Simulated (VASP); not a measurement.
# W (Im-3m) in VASP: single point with PBEsol

Aim: the single point of W with PBEsol.

Program: VASP 6.6.1. These are calculated values, not measurements. Logs are shortened: lines on timing, memory, paths and dates and some standing lists are left out, and cuts for length are marked.

## Step 1: The cell of the first run

The structure is cubic, space group Im-3m (No. 229). Conventional cell: a = 3.145 Å, b = 3.145 Å, c = 3.145 Å, α = 90.00°, β = 90.00°, γ = 90.00°. W (site symmetry m-3m) has 14 W at 2.72 to 3.14 Å within 3.6 Å.

## Step 2: Single point, PBEsol (15.55 Å³/atom)

The input, INCAR:

```
PREC     = Accurate       # precision mode
ENCUT    = 500            # plane-wave cutoff, eV
EDIFF    = 1E-6           # SCF threshold, eV
ISMEAR   = 0              # smearing method
SIGMA    = 0.05           # smearing width, eV
LREAL    = False          # projectors in reciprocal space
LASPH    = True           # aspherical terms in the spheres
NELM     = 120            # most SCF steps
ALGO     = Normal         # electronic algorithm
ISIF     = 2              # what is computed and relaxed
LWAVE    = False          # write WAVECAR
LCHARG   = True           # write CHGCAR
GGA      = PS             # functional
LELF     = True           # ELF
LVHAR    = True         
NBANDS   = 13             # bands
GGA_COMPAT= False
```

The input, KPOINTS:

```
regular mesh
0
Gamma
  16 16 16
```

The input, POSCAR:

```
W
1.0
   -1.5724984550      1.5724984550      1.5724984550
    1.5724984550     -1.5724984550      1.5724984550
    1.5724984550      1.5724984550     -1.5724984550
W
1
Direct
    0.0000000000      0.0000000000      0.0000000000
```

Potentials or basis: VASP PAW PBE potentials, release 64 (W_sv).

The run is started by

```sh
$ cat potpaw_PBE.64/W_sv/POTCAR > POTCAR
$ mpirun -np 1 vasp_std > vasp.out
```

OUTCAR:

```text
PREC = Accurate
   ENCUT = 500
   EDIFF = 1E-6
   ISMEAR = 0
   LREAL = False
   LASPH = True
   NELM = 120
   ISIF = 2
   GGA = PS

 ion  position               nearest neighbor table
   1  0.000  0.000  0.000-

  LATTYP: Found a body centered cubic cell.
 ALAT       =     3.1449969100

  Lattice vectors:

 A1 = (  -1.5724984550,   1.5724984550,   1.5724984550)
 A2 = (   1.5724984550,  -1.5724984550,   1.5724984550)
 A3 = (   1.5724984550,   1.5724984550,  -1.5724984550)

Analysis of symmetry for initial positions (statically):
=====================================================================
 Subroutine PRICEL returns:
 Original cell was already a primitive cell.

 Routine SETGRP: Setting up the symmetry group for a
 body centered cubic supercell.

 Subroutine GETGRP returns: Found 48 space group operations
 (whereof 48 operations were pure point group operations)
 out of a pool of 48 trial point group operations.

The static configuration has the point symmetry O_h .

Analysis of symmetry for dynamics (positions and initial velocities):
=====================================================================
 Subroutine PRICEL returns:
 Original cell was already a primitive cell.

 Routine SETGRP: Setting up the symmetry group for a
 body centered cubic supercell.

 Subroutine GETGRP returns: Found 48 space group operations
 (whereof 48 operations were pure point group operations)
 out of a pool of 48 trial point group operations.

The dynamic configuration has the point symmetry O_h .

 Subroutine INISYM returns: Found 48 space group operations
 (whereof 48 operations are pure point group operations),
 and found     1 'primitive' translations

----------------------------------------------------------------------------------------

                                     Primitive cell

  volume of cell :      15.5536

  direct lattice vectors                    reciprocal lattice vectors
    -1.572498455  1.572498455  1.572498455     0.000000000  0.317965336  0.317965336
     1.572498455 -1.572498455  1.572498455     0.317965336  0.000000000  0.317965336
     1.572498455  1.572498455 -1.572498455     0.317965336  0.317965336  0.000000000

  length of vectors
     2.723647219  2.723647219  2.723647219     0.449670891  0.449670891  0.449670891

  position of ions in fractional coordinates (direct lattice)
     0.000000000  0.000000000  0.000000000

  ion indices of the primitive-cell ions
   primitive index   ion index
                 1           1

----------------------------------------------------------------------------------------

 KPOINTS: regular mesh

Automatic generation of k-mesh.
 Grid dimensions read from file:
 generate k-points for:   16   16   16

 Generating k-lattice:

  Cartesian coordinates                     Fractional coordinates (reciprocal lattice)
     0.000000000  0.019872834  0.019872834     0.062500000  0.000000000  0.000000000
     0.019872834  0.000000000  0.019872834     0.000000000  0.062500000  0.000000000
     0.019872834  0.019872834  0.000000000     0.000000000  0.000000000  0.062500000

  Length of vectors
     0.028104431  0.028104431  0.028104431

  Shift w.r.t. Gamma in fractional coordinates (k-lattice)
     0.000000000  0.000000000  0.000000000

 Subroutine IBZKPT returns following result:
 ===========================================

 Found    145 irreducible k-points:

 Following reciprocal coordinates:
            Coordinates               Weight
  0.000000  0.000000  0.000000      1.000000
  0.062500  0.000000  0.000000     12.000000
  0.125000  0.000000  0.000000     12.000000
  0.187500  0.000000  0.000000     12.000000
  0.250000  0.000000  0.000000     12.000000
  0.312500  0.000000  0.000000     12.000000
[... 16 lines left out ...]
  0.187500  0.187500  0.000000     24.000000
  0.250000  0.187500  0.000000     48.000000
 [... further k-points ...]
   k-points           NKPTS =    145   k-points in BZ     NKDIM =    145   number of bands    NBANDS=     13
   number of dos      NEDOS =    301   number of ions     NIONS =      1
   total plane-waves  NPLWV =   8000
   dimension x,y,z NGX =    20 NGY =   20 NGZ =   20
   dimension x,y,z NGXF=    40 NGYF=   40 NGZF=   40
   ions per type =               1
   NGX,Y,Z   is equivalent  to a cutoff of  12.21, 12.21, 12.21 a.u.
   NGXF,Y,Z  is equivalent  to a cutoff of  24.42, 24.42, 24.42 a.u.
 SYSTEM =  unknown system
   PREC   = accura    normal or accurate (medium, high low for compatibility)
   ISTART =      0    job   : 0-new  1-cont  2-samecut
   ICHARG =      2    charge: 1-file 2-atom 10-const
   ISPIN  =      1    spin polarized calculation?
   LNONCOLLINEAR =      F non collinear calculations
   LSORBIT =      F    spin-orbit coupling
   LASPH  =      T    aspherical Exc in radial PAW
   ENCUT  =  500.0 eV  36.75 Ry    6.06 a.u.   4.97  4.97  4.97*2*pi/ulx,y,z
   NELM   =    120;   NELMIN=  2; NELMDL= -5     # of ELM steps
   EDIFF  = 0.1E-05   stopping-criterion for ELM
   LREAL  =      F    real-space projection
   EDIFFG = 0.1E-04   stopping-criterion for IOM
   NSW    =      0    number of steps for IOM
   IBRION =     -1    ionic relax: 0-MD 1-quasi-New 2-CG
   NFREE  =      0    steps in history (QN), initial steepest desc. (CG)
   ISIF   =      2    stress and relaxation
   ISYM   =      2    0-nonsym 1-usesym 2-fastsym
   POTIM  = 0.5000    time-step for ionic-motion
   TEBEG  =    0.0;   TEEND  =   0.0 temperature during run
   PSTRESS=    0.0 pullay stress
   NELECT =      14.0000    total number of electrons
   NUPDOWN=      -1.0000    fix difference up-down
   EMIN   =  10.00;   EMAX   =-10.00  energy-range for DOS
   EFERMI =   0.00;   METHOD = LEGACY
   ISMEAR =     0;   SIGMA  =   0.05  broadening in eV -4-tet -1-fermi 0-gaus
   EFERMI_NEDOS =   21; number of points for ismear=-14 and -15
   IALGO  =     38    algorithm
   IMIX   =      4    mixing-type and parameters
     AMIX     =   0.40;   BMIX     =  1.00
     AMIX_MAG =   1.60;   BMIX_MAG =  1.00
  volume/ion in A,a.u.               =      15.55       104.96
  Fermi-wavevector in a.u.,A,eV,Ry     =   1.580668  2.987029 33.994304  2.498511
  Thomas-Fermi vector in A             =   2.680860
   LORBIT       =      0    0 simple, 1 ext, 2 COOP (PROOUT), +10 PAW based schemes
   GGA     = PS    functional components
   LHFCALC =     F    Hartree Fock is set to
   AEXX    =    0.0000 exact exchange contribution
   IVDW    =     0    specifies the selected vdW correction
   LEPSILON=     F    determine dielectric tensor
   LRPA    =     F    only Hartree local field effects (RPA)
 non-spin polarized calculation
 Gauss-broadening in eV      SIGMA  =   0.05
  energy-cutoff  :      500.00
  volume of cell :       15.55
 maximum number of plane-waves:       420
   NGX =  9   NGY =  9   NGZ =  9

 number of electron      14.0000005 magnetization

 Free energy of the ion-electron system (eV)
  ---------------------------------------------------
  ext. energy  EPLUGINS =         0.00000000
  ---------------------------------------------------
  free energy    TOTEN  =       -13.80677724 eV

  energy without entropy =      -13.80588244  energy(sigma->0) =      -13.80632984

 E-fermi :  11.5896     XC(G=0): -13.8684

 val. band max:       11.5863442091   @ k =  -0.3125   0.3125   0.1875
 cond. band min:      11.5968449831   @ k =  -0.2500   0.2500   0.1250
 fundamental gap:      0.0105007740
 Fermi energy:        11.5896373050

 k-point     1 :       0.0000    0.0000    0.0000
  band No.  band energies     occupation
      1     -62.5667      2.00000
      2     -26.0957      2.00000
      3     -26.0957      2.00000
      4     -26.0957      2.00000
      5       1.7924      2.00000
      6      10.2852      2.00000
      7      10.2852      2.00000
      8      10.2852      2.00000
      9      13.8339      0.00000
     10      13.8339      0.00000
     11      26.1348      0.00000
     12      26.1348      0.00000
     13      26.1348      0.00000

 k-point     2 :       0.0625    0.0000    0.0000
  band No.  band energies     occupation
      1     -62.5612      2.00000
      2     -26.1527      2.00000
      3     -26.1133      2.00000
      4     -26.0960      2.00000
      5       1.9867      2.00000
      6      10.1662      2.00000
      7      10.2579      2.00000
      8      10.4730      2.00000
      9      13.6432      0.00000
     10      13.8348      0.00000
     11      26.3024      0.00000
     12      26.4642      0.00000
     13      26.6193      0.00000

 k-point     3 :       0.1250    0.0000    0.0000
  band No.  band energies     occupation
      1     -62.5454      2.00000
      2     -26.3128      2.00000
      3     -26.1633      2.00000
      4     -26.0969      2.00000
      5       2.5407      2.00000
      6       9.8447      2.00000
      7      10.1330      2.00000
      8      11.0285      2.00000
      9      13.2754      0.00000
     10      13.8496      0.00000
     11      26.7009      0.00000
     12      27.4147      0.00000
     13      27.8038      0.00000

 k-point     4 :       0.1875    0.0000    0.0000
  band No.  band energies     occupation
      1     -62.5217      2.00000
      2     -26.5464      2.00000
      3     -26.2373      2.00000
      4     -26.0983      2.00000
      5       3.3594      2.00000
      6       9.4039      2.00000
      7       9.8701      2.00000
      8      11.9278      0.00000
      9      13.0888      0.00000
     10      13.9062      0.00000
     11      26.9370      0.00000
     12      28.8366      0.00000
     13      28.8945      0.00000

 k-point     5 :       0.2500    0.0000    0.0000
  band No.  band energies     occupation
      1     -62.4937      2.00000
      2     -26.8135      2.00000
      3     -26.3234      2.00000
      4     -26.0999      2.00000
      5       4.2501      2.00000
      6       8.9334      2.00000
      7       9.6517      2.00000
      8      13.1268      0.00000
      9      13.2022      0.00000
     10      14.0296      0.00000
     11      26.4371      0.00000
     12      28.3620      0.00000
     13      30.7964      0.00000
[... 257 lines left out ...]
 k-point    22 :       0.4375    0.1250    0.0000
  band No.  band energies     occupation
      1     -62.4148      2.00000
      2     -27.4072      2.00000
      3     -26.6119      2.00000
      4     -26.1784      2.00000
      5       5.6767      2.00000
      6       8.0208      2.00000
      7      11.1591      2.00000
      8      13.5540      0.00000
      9      15.1711      0.00000
     10      18.8015      0.00000
     11      22.1058      0.00000
     12      24.1590      0.00000
     13      28.1685      0.00000

 k-point    23 :       0.1875    0.1875    0.0000
  band No.  band energies     occupation
      1     -62.4591      2.00000
      2     -27.0435      2.00000
      3     -26.4310      2.00000
      4     -26.1970      2.00000
      5       5.5537      2.00000
      6       8.6068      2.00000
      7       8.9954      2.00000
      8      12.8639      0.00000
      9      14.6287      0.00000
     10      15.3856      0.00000
     11      25.6716      0.00000
     12      28.0386      0.00000
     13      30.3932      0.00000

 k-point    24 :       0.2500    0.1875    0.0000
  band No.  band energies     occupation
      1     -62.4370      2.00000
      2     -27.1802      2.00000
      3     -26.5469      2.00000
      4     -26.2153      2.00000
      5       6.1212      2.00000
      6       8.3376      2.00000
      7       9.1977      2.00000
      8      13.1397      0.00000
      9      14.7274      0.00000
     10      17.0122      0.00000
     11      24.2384      0.00000
     12      27.0404      0.00000
     13      28.9710      0.00000

 [... further k-points ...]

------------------------ aborting loop because EDIFF is reached ----------------------------------------

  FORCE on cell =-STRESS in cart. coord.  units (eV):
  Direction    XX          YY          ZZ          XY          YZ          ZX
  --------------------------------------------------------------------------------------
  -------------------------------------------------------------------------------------
  Total        0.3114860      0.3114860      0.3114860      0.0000000      0.0000000      0.0000000
  in kB       32.0862066     32.0862066     32.0862066      0.0000000      0.0000000      0.0000000
  external PRESSURE =      32.0862066 kB  Pullay stress =       0.0000000 kB

 VOLUME and BASIS-vectors are now :
 -----------------------------------------------------------------------------
  energy-cutoff  :      500.00
  volume of cell :       15.55
      direct lattice vectors                 reciprocal lattice vectors
    -1.572498455  1.572498455  1.572498455     0.000000000  0.317965336  0.317965336
     1.572498455 -1.572498455  1.572498455     0.317965336  0.000000000  0.317965336
     1.572498455  1.572498455 -1.572498455     0.317965336  0.317965336  0.000000000

 POSITION                                       TOTAL-FORCE (eV/Angst)
 -----------------------------------------------------------------------------------
      0.00000      0.00000      0.00000         0.000000     -0.000000     -0.000000
 -----------------------------------------------------------------------------------
    total drift:                                0.000000     -0.000000      0.000000

  FREE ENERGIE OF THE ION-ELECTRON SYSTEM (eV)
  ---------------------------------------------------
  free  energy   TOTEN  =       -13.8067772403 eV

  energy  without entropy=      -13.8058824411  energy(sigma->0) =      -13.80632984
```

Run time: 15 s. Hardware: 1 thread of Intel Xeon 8481C, shared host; peak memory 0.15 GiB.

What came out:

| Quantity | Value |
| --- | --- |
| Free energy | -13.8068 eV |
| Pressure | 3.2 GPa |
| Band gap on the k mesh | zero (bands 7 and 8 overlap by 6.59 eV) |

Caveat: the cell stands under pressure; the PAW data sets were made with another functional, which shifts forces and pressure a little; spin-orbit coupling is left out, which moves the levels of the heavy elements.
